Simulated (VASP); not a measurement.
# NdBi2S3 (Cmmm) in VASP: single point with PBE

Aim: the single point of NdBi2S3 with PBE.

Program: VASP 6.6.1. These are calculated values, not measurements. Logs are shortened: lines on timing, memory, paths and dates and some standing lists are left out, and cuts for length are marked.

### Step 1. The cell of the first run

Symmetry: Cmmm, No. 65, orthorhombic system. The conventional cell has a = 6.674 Å, b = 9.033 Å, c = 5.348 Å, α = 90.00°, β = 90.00°, γ = 90.00°. Nd (site symmetry mmm) has 2 S at 2.71 Å within 3.6 Å. Bi (site symmetry 2/m) has 6 S at 2.81 to 3.18 Å and 2 Bi at 3.34 Å within 3.7 Å. S (site symmetry m2m) has 3 Nd at 2.71 to 3.79 Å and 4 Bi at 3.18 Å and 5 S at 3.23 to 3.61 Å within 3.8 Å. S (site symmetry mmm) has 4 Bi at 2.81 Å and 4 S at 3.23 Å within 3.7 Å.

The cell was built from a structure type or drawn by symmetry, and may not be a known phase.

### Step 2. Single point, PBE

INCAR

```
SYSTEM = NdBi2S3
PREC = Accurate
ENCUT = 500
EDIFF = 1E-6
ISMEAR = 0
SIGMA = 0.2
LREAL = .FALSE.
LASPH = .TRUE.
NELM = 200
ALGO = Normal
ISIF = 2
LWAVE = .FALSE.
LCHARG = .TRUE.
GGA = PE
LELF = .TRUE.
LVHAR = .TRUE.
NBANDS = 38
GGA_COMPAT = .FALSE.
LMAXMIX = 6
```

KPOINTS

```
Automatic mesh
0
G
  3 3 4
  0 0 0
```

POSCAR

```
NdBi2S3
1.0
    3.3370028651     -4.5167281860      0.0000000000
    3.3370028651      4.5167281860      0.0000000000
    0.0000000000      0.0000000000      5.3483232612
Nd Bi S
1 2 3
Direct
    0.5000000000      0.5000000000      0.0000000000
    0.0000000000      0.5000000000      0.5000000000
    0.5000000000      0.0000000000      0.5000000000
    0.2000493948      0.7999506052      0.0000000000
    0.7999506052      0.2000493948      0.0000000000
    0.0000000000      0.0000000000      0.5000000000
```

Potentials or basis: VASP PAW PBE potentials, release 64 (Nd_3, Bi_d, S), 4f in core.

Command:

```console
> cat potpaw_PBE.64/Nd_3/POTCAR potpaw_PBE.64/Bi_d/POTCAR potpaw_PBE.64/S/POTCAR > POTCAR
> mpirun -np 1 vasp_std > vasp.out
```

OUTCAR:

```text
SYSTEM = NdBi2S3
   PREC = Accurate
   ENCUT = 500
   EDIFF = 1E-6
   ISMEAR = 0
   LREAL = .FALSE.
   LASPH = .TRUE.
   NELM = 200
   ISIF = 2
   GGA = PE

 ion  position               nearest neighbor table
   1  0.500  0.500  0.000-   4 2.71   5 2.71
   2  0.000  0.500  0.500-   6 2.81   6 2.81   4 3.18   4 3.18   5 3.18   5 3.18   3 3.34   3 3.34

   3  0.500  0.000  0.500-   6 2.81   6 2.81   4 3.18   4 3.18   5 3.18   5 3.18   2 3.34   2 3.34

   4  0.200  0.800  0.000-   1 2.71   2 3.18   3 3.18   2 3.18   3 3.18
   5  0.800  0.200  0.000-   1 2.71   2 3.18   3 3.18   2 3.18   3 3.18
   6  0.000  0.000  0.500-   2 2.81   3 2.81   2 2.81   3 2.81

  LATTYP: Found a base centered orthorhombic cell.
 ALAT       =     6.6740057302
 B/A-ratio  =     1.3535284111
 C/A-ratio  =     0.8013662975

  Lattice vectors:

 A1 = (   3.3370028651,  -4.5167281860,   0.0000000000)
 A2 = (   3.3370028651,   4.5167281860,   0.0000000000)
 A3 = (   0.0000000000,   0.0000000000,   5.3483232612)

Analysis of symmetry for initial positions (statically):
=====================================================================
 Subroutine PRICEL returns:
 Original cell was already a primitive cell.

 Routine SETGRP: Setting up the symmetry group for a
 base centered orthorhombic supercell.

 Subroutine GETGRP returns: Found  8 space group operations
 (whereof  8 operations were pure point group operations)
 out of a pool of  8 trial point group operations.

The static configuration has the point symmetry D_2h.

Analysis of symmetry for dynamics (positions and initial velocities):
=====================================================================
 Subroutine PRICEL returns:
 Original cell was already a primitive cell.

 Routine SETGRP: Setting up the symmetry group for a
 base centered orthorhombic supercell.

 Subroutine GETGRP returns: Found  8 space group operations
 (whereof  8 operations were pure point group operations)
 out of a pool of  8 trial point group operations.

The dynamic configuration has the point symmetry D_2h.

 Subroutine INISYM returns: Found  8 space group operations
 (whereof  8 operations are pure point group operations),
 and found     1 'primitive' translations

----------------------------------------------------------------------------------------

                                     Primitive cell

  volume of cell :     161.2234

  direct lattice vectors                    reciprocal lattice vectors
     3.337002865 -4.516728186  0.000000000     0.149835053 -0.110699599  0.000000000
     3.337002865  4.516728186  0.000000000     0.149835053  0.110699599  0.000000000
     0.000000000  0.000000000  5.348323261     0.000000000  0.000000000  0.186974487

  length of vectors
     5.615729839  5.615729839  5.348323261     0.186292631  0.186292631  0.186974487

  position of ions in fractional coordinates (direct lattice)
     0.500000000  0.500000000  0.000000000
     0.000000000  0.500000000  0.500000000
     0.500000000  0.000000000  0.500000000
     0.200049395  0.799950605  0.000000000
     0.799950605  0.200049395  0.000000000
     0.000000000  0.000000000  0.500000000

  ion indices of the primitive-cell ions
   primitive index   ion index
                 1           1
                 2           2
                 3           3
                 4           4
                 5           5
                 6           6

----------------------------------------------------------------------------------------

 KPOINTS: Automatic mesh

Automatic generation of k-mesh.
 Grid dimensions read from file:
 generate k-points for:    3    3    4

 Generating k-lattice:

  Cartesian coordinates                     Fractional coordinates (reciprocal lattice)
     0.049945018 -0.036899866  0.000000000     0.333333333  0.000000000  0.000000000
     0.049945018  0.036899866  0.000000000     0.000000000  0.333333333  0.000000000
     0.000000000  0.000000000  0.046743622     0.000000000  0.000000000  0.250000000

  Length of vectors
     0.062097544  0.062097544  0.046743622

  Shift w.r.t. Gamma in fractional coordinates (k-lattice)
     0.000000000  0.000000000  0.000000000

 Subroutine IBZKPT returns following result:
 ===========================================

 Found     12 irreducible k-points:

 Following reciprocal coordinates:
            Coordinates               Weight
  0.000000  0.000000  0.000000      1.000000
  0.333333  0.000000  0.000000      4.000000
  0.333333  0.333333  0.000000      2.000000
 -0.333333  0.333333  0.000000      2.000000
  0.000000  0.000000  0.250000      2.000000
  0.333333  0.000000  0.250000      8.000000
  0.333333  0.333333  0.250000      4.000000
 -0.333333  0.333333  0.250000      4.000000
  0.000000  0.000000  0.500000      1.000000
  0.333333  0.000000  0.500000      4.000000
  0.333333  0.333333  0.500000      2.000000
 -0.333333  0.333333  0.500000      2.000000
   k-points           NKPTS =     12   k-points in BZ     NKDIM =     12   number of bands    NBANDS=     38
   number of dos      NEDOS =    301   number of ions     NIONS =      6
   total plane-waves  NPLWV =  70560
   dimension x,y,z NGX =    42 NGY =   42 NGZ =   40
   dimension x,y,z NGXF=    84 NGYF=   84 NGZF=   80
   ions per type =               1   2   3
   NGX,Y,Z   is equivalent  to a cutoff of  12.43, 12.43, 12.43 a.u.
   NGXF,Y,Z  is equivalent  to a cutoff of  24.87, 24.87, 24.87 a.u.
 SYSTEM =  NdBi2S3
   PREC   = accura    normal or accurate (medium, high low for compatibility)
   ISTART =      0    job   : 0-new  1-cont  2-samecut
   ICHARG =      2    charge: 1-file 2-atom 10-const
   ISPIN  =      1    spin polarized calculation?
   LNONCOLLINEAR =      F non collinear calculations
   LSORBIT =      F    spin-orbit coupling
   LASPH  =      T    aspherical Exc in radial PAW
   ENCUT  =  500.0 eV  36.75 Ry    6.06 a.u.  10.24 10.24  9.75*2*pi/ulx,y,z
   NELM   =    200;   NELMIN=  2; NELMDL= -5     # of ELM steps
   EDIFF  = 0.1E-05   stopping-criterion for ELM
   LREAL  =      F    real-space projection
   EDIFFG = 0.1E-04   stopping-criterion for IOM
   NSW    =      0    number of steps for IOM
   IBRION =     -1    ionic relax: 0-MD 1-quasi-New 2-CG
   NFREE  =      0    steps in history (QN), initial steepest desc. (CG)
   ISIF   =      2    stress and relaxation
   ISYM   =      2    0-nonsym 1-usesym 2-fastsym
   POTIM  = 0.5000    time-step for ionic-motion
   TEBEG  =    0.0;   TEEND  =   0.0 temperature during run
   PSTRESS=    0.0 pullay stress
   NELECT =      59.0000    total number of electrons
   NUPDOWN=      -1.0000    fix difference up-down
   EMIN   =  10.00;   EMAX   =-10.00  energy-range for DOS
   EFERMI =   0.00;   METHOD = LEGACY
   ISMEAR =     0;   SIGMA  =   0.20  broadening in eV -4-tet -1-fermi 0-gaus
   EFERMI_NEDOS =   21; number of points for ismear=-14 and -15
   IALGO  =     38    algorithm
   IMIX   =      4    mixing-type and parameters
     AMIX     =   0.40;   BMIX     =  1.00
     AMIX_MAG =   1.60;   BMIX_MAG =  1.00
  volume/ion in A,a.u.               =      26.87       181.33
  Fermi-wavevector in a.u.,A,eV,Ry     =   1.170980  2.212831 18.656226  1.371194
  Thomas-Fermi vector in A             =   2.307430
   LORBIT       =      0    0 simple, 1 ext, 2 COOP (PROOUT), +10 PAW based schemes
   GGA     = PE    functional components
   LHFCALC =     F    Hartree Fock is set to
   AEXX    =    0.0000 exact exchange contribution
   IVDW    =     0    specifies the selected vdW correction
   LEPSILON=     F    determine dielectric tensor
   LRPA    =     F    only Hartree local field effects (RPA)
 non-spin polarized calculation
 Gauss-broadening in eV      SIGMA  =   0.20
  energy-cutoff  :      500.00
  volume of cell :      161.22
 maximum number of plane-waves:      4116
 NGX is ok and might be reduce to    42
   NGX = 21   NGY = 21   NGZ = 19

 number of electron      59.0000007 magnetization

 Free energy of the ion-electron system (eV)
  ---------------------------------------------------
  ext. energy  EPLUGINS =         0.00000000
  ---------------------------------------------------
  free energy    TOTEN  =       -26.34800775 eV

  energy without entropy =      -26.28318189  energy(sigma->0) =      -26.31559482

 E-fermi :   5.7673     XC(G=0):  -9.7454

 val. band max:        5.7538993784   @ k =   0.3333   0.3333   0.0000
 cond. band min:       5.8407153318   @ k =  -0.3333   0.3333   0.5000
 fundamental gap:      0.0868159534
 Fermi energy:         5.7672760435

 k-point     1 :       0.0000    0.0000    0.0000
  band No.  band energies     occupation
      1     -33.3241      2.00000
      2     -17.8044      2.00000
      3     -17.7261      2.00000
      4     -17.7256      2.00000
      5     -17.6937      2.00000
      6     -17.6918      2.00000
[... 30 lines left out ...]
     37       9.1103      0.00000
     38      10.0407      0.00000

 k-point     2 :       0.3333    0.0000    0.0000
  band No.  band energies     occupation
      1     -33.3240      2.00000
      2     -17.7625      2.00000
      3     -17.7149      2.00000
      4     -17.7095      2.00000
      5     -17.6980      2.00000
      6     -17.6910      2.00000
[... 30 lines left out ...]
     37       8.3376      0.00000
     38       8.7147      0.00000

 k-point     3 :       0.3333    0.3333    0.0000
  band No.  band energies     occupation
      1     -33.3239      2.00000
      2     -17.7573      2.00000
      3     -17.7162      2.00000
      4     -17.7160      2.00000
      5     -17.6965      2.00000
      6     -17.6814      2.00000
[... 30 lines left out ...]
     37       8.5919      0.00000
     38       8.6465      0.00000

 k-point     4 :      -0.3333    0.3333    0.0000
  band No.  band energies     occupation
      1     -33.3239      2.00000
      2     -17.8007      2.00000
      3     -17.7273      2.00000
      4     -17.7130      2.00000
      5     -17.6993      2.00000
      6     -17.6903      2.00000
[... 30 lines left out ...]
     37       8.8510      0.00000
     38       9.1046      0.00000

 k-point     5 :       0.0000    0.0000    0.2500
  band No.  band energies     occupation
      1     -33.3240      2.00000
      2     -17.8042      2.00000
      3     -17.7270      2.00000
      4     -17.7255      2.00000
      5     -17.6932      2.00000
      6     -17.6921      2.00000
[... 30 lines left out ...]
     37       9.1137      0.00000
     38      10.3159      0.00000

 k-point     6 :       0.3333    0.0000    0.2500
  band No.  band energies     occupation
      1     -33.3239      2.00000
      2     -17.7621      2.00000
      3     -17.7156      2.00000
      4     -17.7089      2.00000
      5     -17.6983      2.00000
      6     -17.6909      2.00000
[... 30 lines left out ...]
     37       8.6033      0.00000
     38       8.9270      0.00000

 k-point     7 :       0.3333    0.3333    0.2500
  band No.  band energies     occupation
      1     -33.3238      2.00000
      2     -17.7567      2.00000
      3     -17.7170      2.00000
      4     -17.7155      2.00000
      5     -17.6968      2.00000
      6     -17.6812      2.00000
[... 30 lines left out ...]
     37       8.2658      0.00000
     38       8.9065      0.00000

 k-point     8 :      -0.3333    0.3333    0.2500
  band No.  band energies     occupation
      1     -33.3238      2.00000
      2     -17.8003      2.00000
      3     -17.7282      2.00000
      4     -17.7127      2.00000
      5     -17.6987      2.00000
      6     -17.6905      2.00000
[... 30 lines left out ...]
     37       8.3736      0.00000
     38       8.9900      0.00000

 k-point     9 :       0.0000    0.0000    0.5000
  band No.  band energies     occupation
      1     -33.3239      2.00000
      2     -17.8041      2.00000
      3     -17.7280      2.00000
      4     -17.7254      2.00000
      5     -17.6927      2.00000
      6     -17.6924      2.00000
[... 30 lines left out ...]
     37       9.3364      0.00000
     38       9.5338      0.00000

 k-point    10 :       0.3333    0.0000    0.5000
  band No.  band energies     occupation
      1     -33.3238      2.00000
      2     -17.7618      2.00000
      3     -17.7163      2.00000
      4     -17.7084      2.00000
      5     -17.6987      2.00000
      6     -17.6908      2.00000
[... 30 lines left out ...]
     37       9.0066      0.00000
     38       9.1585      0.00000

 k-point    11 :       0.3333    0.3333    0.5000
  band No.  band energies     occupation
      1     -33.3237      2.00000
      2     -17.7561      2.00000
      3     -17.7176      2.00000
      4     -17.7150      2.00000
      5     -17.6970      2.00000
      6     -17.6810      2.00000
[... 30 lines left out ...]
     37       7.7770      0.00000
     38       8.5739      0.00000

 k-point    12 :      -0.3333    0.3333    0.5000
  band No.  band energies     occupation
      1     -33.3237      2.00000
      2     -17.7999      2.00000
      3     -17.7292      2.00000
      4     -17.7124      2.00000
      5     -17.6982      2.00000
      6     -17.6907      2.00000
[... 30 lines left out ...]
     37       8.1637      0.00000
     38       8.2180      0.00000

------------------------ aborting loop because EDIFF is reached ----------------------------------------

  FORCE on cell =-STRESS in cart. coord.  units (eV):
  Direction    XX          YY          ZZ          XY          YZ          ZX
  --------------------------------------------------------------------------------------
  -------------------------------------------------------------------------------------
  Total       -0.3477396     -0.2716759      0.0308362     -0.0000000      0.0000000      0.0000000
  in kB       -3.4557046     -2.6998116      0.3064383     -0.0000000      0.0000000      0.0000000
  external PRESSURE =      -1.9496926 kB  Pullay stress =       0.0000000 kB

 VOLUME and BASIS-vectors are now :
 -----------------------------------------------------------------------------
  energy-cutoff  :      500.00
  volume of cell :      161.22
      direct lattice vectors                 reciprocal lattice vectors
     3.337002865 -4.516728186  0.000000000     0.149835053 -0.110699599  0.000000000
     3.337002865  4.516728186  0.000000000     0.149835053  0.110699599  0.000000000
     0.000000000  0.000000000  5.348323261     0.000000000  0.000000000  0.186974487

 POSITION                                       TOTAL-FORCE (eV/Angst)
 -----------------------------------------------------------------------------------
      3.33700      0.00000      0.00000         0.000000     -0.000000     -0.000000
      1.66850      2.25836      2.67416        -0.000000     -0.000000     -0.000000
      1.66850     -2.25836      2.67416        -0.000000     -0.000000     -0.000000
      3.33700      2.70959      0.00000        -0.000000      0.042857     -0.000000
      3.33700     -2.70959      0.00000        -0.000000     -0.042857      0.000000
      0.00000      0.00000      2.67416        -0.000000     -0.000000     -0.000000
 -----------------------------------------------------------------------------------
    total drift:                                0.000000      0.000000     -0.000000

  FREE ENERGIE OF THE ION-ELECTRON SYSTEM (eV)
  ---------------------------------------------------
  free  energy   TOTEN  =       -26.3480077460 eV

  energy  without entropy=      -26.2831818888  energy(sigma->0) =      -26.31559482
```

Run time: 60 s. Hardware: 1 thread of Intel Xeon Platinum 8488C (Sapphire Rapids), shared host; peak memory 0.28 GiB.

What came out:

```
Free energy            : -26.3480 eV
Pressure               : -0.2 GPa
Largest force          : 0.043 eV/Å
Band gap on the k mesh : zero (an odd number of electrons rules out a gap without spin polarisation)
```

Forces in eV/Å, atoms in the order of the input:
```
Nd   0.000  0.000  0.000
Bi   0.000  0.000  0.000
Bi   0.000  0.000  0.000
S    0.000  0.043  0.000
S    0.000 -0.043  0.000
S    0.000  0.000  0.000
```

Levels at points of the mesh, in eV from the Fermi level:
```
           k point  band 26  band 27  band 28  band 29  band 30  band 31  band 32  band 33
(0.00, 0.00, 0.00)    -2.61    -1.18    -0.81    -0.54    -0.46     0.08     1.03     1.46
(0.00, 0.00, 0.50)    -1.71    -1.41    -0.95    -0.23     0.12     0.58     1.73     2.22
```

Caveat: the k points lie up to 0.39 Å⁻¹ apart, too coarse for converged energies and pressures of a metal; spin-orbit coupling is left out, which moves the levels of the heavy elements; the 4f electrons are frozen in the core, so they carry no moment and show no levels; the run has no spin polarisation. With open d or f shells a metallic result of PBE can be an artefact of self-interaction; +U or a hybrid may open a gap.
